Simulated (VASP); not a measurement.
# P (Imma) in VASP: relaxation of shape and atoms at fixed volume with PBEsol+D3(BJ)

Aim: the relaxation of shape and atoms at fixed volume of P with PBEsol+D3(BJ).

Program: VASP 6.6.1. These are calculated values, not measurements. Logs are shortened: lines on timing, memory, paths and dates and some standing lists are left out, and cuts for length are marked.

## (1) The cell of the first run

The typed cell holds 2 atoms: a = 3.249 Å, b = 3.249 Å, c = 3.249 Å, α = 120.00°, β = 90.00°, γ = 120.00°.

This isn't the form of P at room conditions, which is orthorhombic.

## (2) Relaxation of shape and atoms at fixed volume, PBEsol+D3(BJ) (12.13 Å³/atom)

INCAR reads:

```
SYSTEM = P
PREC = Accurate ; ENCUT = 600
EDIFF = 1E-6 ; ISMEAR = 0
SIGMA = 0.1 ; LREAL = .False.
LASPH = .True. ; NELM = 60
ALGO = Normal ; ISIF = 4
LWAVE = .False. ; LCHARG = .False.
GGA = PS ; IVDW = 12
IBRION = 2 ; NSW = 50
EDIFFG = -0.01
```

KPOINTS reads:

```
regular mesh
0
Gamma
  18 18 18
  0 0 0
```

POSCAR reads:

```
P
1.0
   -1.6248139000      2.2977116114      1.6247114846
    1.6248139000     -2.2977116114      1.6247114846
    1.6248139000      2.2977116114     -1.6247114846
P
2
Direct
    0.7501041137      0.0001041137      0.7500000000
    0.2498958863      0.9998958863      0.2500000000
```

Potentials or basis: VASP PAW PBE potentials, release 64 (P).

Started as:

```console
$ cat potpaw_PBE.64/P/POTCAR > POTCAR
$ mpirun -np 1 vasp_std > vasp.out
```

OUTCAR:

```text
SYSTEM = P
   PREC = Accurate
   ENCUT = 600
   EDIFF = 1E-6
   ISMEAR = 0
   LREAL = .False.
   LASPH = .True.
   NELM = 60
   ISIF = 4
   GGA = PS
   IVDW = 12
   IBRION = 2
   NSW = 50
   EDIFFG = -0.01
 IVDW          = 12

 ion  position               nearest neighbor table
   1  0.750  0.000  0.750-   2 2.30   2 2.30   2 2.30   2 2.30   2 2.30   2 2.30
   2  0.250  1.000  0.250-   1 2.30   1 2.30   1 2.30   1 2.30   1 2.30   1 2.30

  LATTYP: Found a body centered orthorhombic cell.
 ALAT       =     3.2494229692
 B/A-ratio  =     1.0000630361
 C/A-ratio  =     1.4142274694

  Lattice vectors:

 A1 = (   1.6248139000,  -2.2977116114,   1.6247114846)
 A2 = (  -1.6248139000,  -2.2977116114,  -1.6247114846)
 A3 = (   1.6248139000,   2.2977116114,  -1.6247114846)

Analysis of symmetry for initial positions (statically):
=====================================================================
 Subroutine PRICEL returns:
 Original cell was already a primitive cell.

 Routine SETGRP: Setting up the symmetry group for a
 body centered orthorhombic supercell.

 Subroutine GETGRP returns: Found  8 space group operations
 (whereof  4 operations were pure point group operations)
 out of a pool of  8 trial point group operations.

The static configuration has the point symmetry C_2h.
 The point group associated with its full space group is D_2h.

Analysis of symmetry for dynamics (positions and initial velocities):
=====================================================================
 Subroutine PRICEL returns:
 Original cell was already a primitive cell.

 Routine SETGRP: Setting up the symmetry group for a
 body centered orthorhombic supercell.

 Subroutine GETGRP returns: Found  8 space group operations
 (whereof  4 operations were pure point group operations)
 out of a pool of  8 trial point group operations.

The dynamic configuration has the point symmetry C_2h.
 The point group associated with its full space group is D_2h.

 Subroutine INISYM returns: Found  8 space group operations
 (whereof  4 operations are pure point group operations),
 and found     1 'primitive' translations

----------------------------------------------------------------------------------------

                                     Primitive cell

  volume of cell :      24.2625

  direct lattice vectors                    reciprocal lattice vectors
    -1.624813900  2.297711611  1.624711485     0.000000000  0.217607814  0.307746948
[... 95 lines left out ...]
   TEBEG  =    0.0;   TEEND  =   0.0 temperature during run
   PSTRESS=    0.0 pullay stress
   NELECT =      10.0000    total number of electrons
   NUPDOWN=      -1.0000    fix difference up-down
   EMIN   =  10.00;   EMAX   =-10.00  energy-range for DOS
   EFERMI =   0.00;   METHOD = LEGACY
   ISMEAR =     0;   SIGMA  =   0.10  broadening in eV -4-tet -1-fermi 0-gaus
   EFERMI_NEDOS =   21; number of points for ismear=-14 and -15
   IALGO  =     38    algorithm
   IMIX   =      4    mixing-type and parameters
     AMIX     =   0.40;   BMIX     =  1.00
     AMIX_MAG =   1.60;   BMIX_MAG =  1.00
  volume/ion in A,a.u.               =      12.13        81.87
  Fermi-wavevector in a.u.,A,eV,Ry     =   1.218325  2.302300 20.195331  1.484315
  Thomas-Fermi vector in A             =   2.353615
   LORBIT       =      0    0 simple, 1 ext, 2 COOP (PROOUT), +10 PAW based schemes
   GGA     = PS    functional components
   LHFCALC =     F    Hartree Fock is set to
   AEXX    =    0.0000 exact exchange contribution
   IVDW    =    12    specifies the selected vdW correction
   LEPSILON=     F    determine dielectric tensor
   LRPA    =     F    only Hartree local field effects (RPA)
 conjugate gradient relaxation of ions
 non-spin polarized calculation
 Gauss-broadening in eV      SIGMA  =   0.10
  energy-cutoff  :      600.00
  volume of cell :       24.26
 maximum number of plane-waves:       869
 NGX is ok and might be reduce to    28

 number of electron      10.0000000 magnetization

 number of electron       9.9999999 magnetization

 Free energy of the ion-electron system (eV)
  ---------------------------------------------------
  ext. energy  EPLUGINS =         0.00000000
  ---------------------------------------------------
  free energy    TOTEN  =       -11.23327262 eV

  energy without entropy =      -11.23123390  energy(sigma->0) =      -11.23225326

 E-fermi :  12.4202     XC(G=0): -12.1813

 val. band max:       12.4195732767   @ k =  -0.2222   0.3889   0.2222
 cond. band min:      12.4532988224   @ k =   0.5000  -0.2222   0.0556
 fundamental gap:      0.0337255457
 Fermi energy:        12.4201832749

 k-point     1 :       0.0000    0.0000    0.0000
  band No.  band energies     occupation
      1      -6.1314      2.00000
      2      10.0284      2.00000
      3      10.0286      2.00000
      4      10.0297      2.00000
      5      13.1188      0.00000
      6      16.3628      0.00000
      7      16.3638      0.00000
      8      16.3641      0.00000
      9      18.4602      0.00000
[... 265 lines left out ...]
 k-point    24 :      -0.2778    0.0556   -0.0000
  band No.  band energies     occupation
      1      -4.9348      2.00000
      2       4.7349      2.00000
      3       8.8738      2.00000
      4      10.4725      2.00000
      5      12.8726      0.00000
      6      14.0940      0.00000
      7      14.4232      0.00000
      8      17.2884      0.00000
      9      18.2748      0.00000

 [... further k-points ...]

------------------------ aborting loop because EDIFF is reached ----------------------------------------

 Edisp (eV)   -0.93811

 E8    (eV) :    -0.5572

  FORCE on cell =-STRESS in cart. coord.  units (eV):
  Direction    XX          YY          ZZ          XY          YZ          ZX
  --------------------------------------------------------------------------------------
  -------------------------------------------------------------------------------------
  Total       3.25491     3.25785     3.25678     0.00000     0.00000     0.00000
  in kB     214.93837   215.13244   215.06222     0.00000     0.00000     0.00000
  external pressure =      215.04 kB  Pullay stress =        0.00 kB

 VOLUME and BASIS-vectors are now :
 -----------------------------------------------------------------------------
  energy-cutoff  :      600.00
  volume of cell :       24.26
      direct lattice vectors                 reciprocal lattice vectors
    -1.624813900  2.297711611  1.624711485     0.000000000  0.217607814  0.307746948
     1.624813900 -2.297711611  1.624711485     0.307727550  0.000000000  0.307746948
     1.624813900  2.297711611 -1.624711485     0.307727550  0.217607814  0.000000000

 POSITION                                       TOTAL-FORCE (eV/Angst)
 -----------------------------------------------------------------------------------
      0.00000      3.44657      0.00034        -0.000000     -0.000000     -0.001160
      1.62481     -1.14886      1.62437         0.000000      0.000000      0.001160
 -----------------------------------------------------------------------------------
    total drift:                                0.000000      0.000000     -0.000000

  FREE ENERGIE OF THE ION-ELECTRON SYSTEM (eV)
  ---------------------------------------------------
  free  energy   TOTEN  =       -12.1713827472 eV

  energy  without entropy=      -12.1693440273  energy(sigma->0) =      -12.17036339

 reached required accuracy - stopping structural energy minimisation
```

OSZICAR:

```text
N       E                     dE             d eps       ncg     rms          rms(c)
DAV:   1     0.207976819375E+02    0.20798E+02   -0.52809E+03 15610   0.111E+03
DAV:   2    -0.104269170324E+02   -0.31225E+02   -0.30228E+02 22116   0.133E+02
DAV:   3    -0.112780238198E+02   -0.85111E+00   -0.83650E+00 21371   0.228E+01
DAV:   4    -0.112825496630E+02   -0.45258E-02   -0.45222E-02 23001   0.156E+00
DAV:   5    -0.112825651176E+02   -0.15455E-04   -0.15451E-04 21731   0.648E-02    0.888E+00
DAV:   6    -0.112503039249E+02    0.32261E-01   -0.58995E-03 20747   0.563E-01    0.530E+00
DAV:   7    -0.112332723262E+02    0.17032E-01   -0.10289E-02 20603   0.822E-01    0.107E-01
DAV:   8    -0.112332690467E+02    0.32796E-05   -0.15359E-04 20567   0.115E-01    0.337E-02
DAV:   9    -0.112332723358E+02   -0.32891E-05   -0.13095E-05 21532   0.302E-02    0.113E-02
DAV:  10    -0.112332726178E+02   -0.28201E-06   -0.10684E-06 12992   0.808E-03
   1 F= -.12171383E+02 E0= -.12170363E+02  d E =-.121714E+02
```

It took 2.7 min on 1 thread of Intel Xeon Platinum 8559C (Emerald Rapids), shared host; peak memory 0.32 GiB.

What came out:

```
Free energy                : -12.1714 eV
Pressure after relaxing    : 21.5 GPa
Band gap on the k mesh     : zero (bands 5 and 6 overlap by 3.66 eV)
Dispersion energy per atom : -0.469 eV
```

Final structure:
```
CELL_PARAMETERS angstrom
-1.62481 2.29771 1.62471
1.62481 -2.29771 1.62471
1.62481 2.29771 -1.62471
ATOMIC_POSITIONS crystal
P 0.75010 0.00010 0.75000
P 0.24990 0.99990 0.25000
```

Levels at points of the mesh, in eV from the Fermi level:
```
           k point  band 2  band 3  band 4  band 5  band 6  band 7  band 8  band 9
(0.00, 0.00, 0.00)   -2.39   -2.39   -2.39    0.70    3.94    3.94    3.94    6.04
(0.50, 0.00, 0.00)  -13.69   -1.75   -1.75   -1.75   -1.75    2.09    2.09   12.83
(0.00, 0.50, 0.00)  -10.43   -7.27   -6.25   -6.25   -0.36    9.55    9.73    9.73
(0.50, 0.50, 0.00)  -13.69   -1.75   -1.75   -1.75   -1.75    2.09    2.09   12.83
(0.50, 0.50, 0.50)  -10.43   -7.27   -6.25   -6.25   -0.36    9.55    9.73    9.73
```

Caveat: the PAW data sets were made with another functional, which shifts forces and pressure a little.

The gap in the log of VASP goes by the Fermi energy; the results here count the filled bands.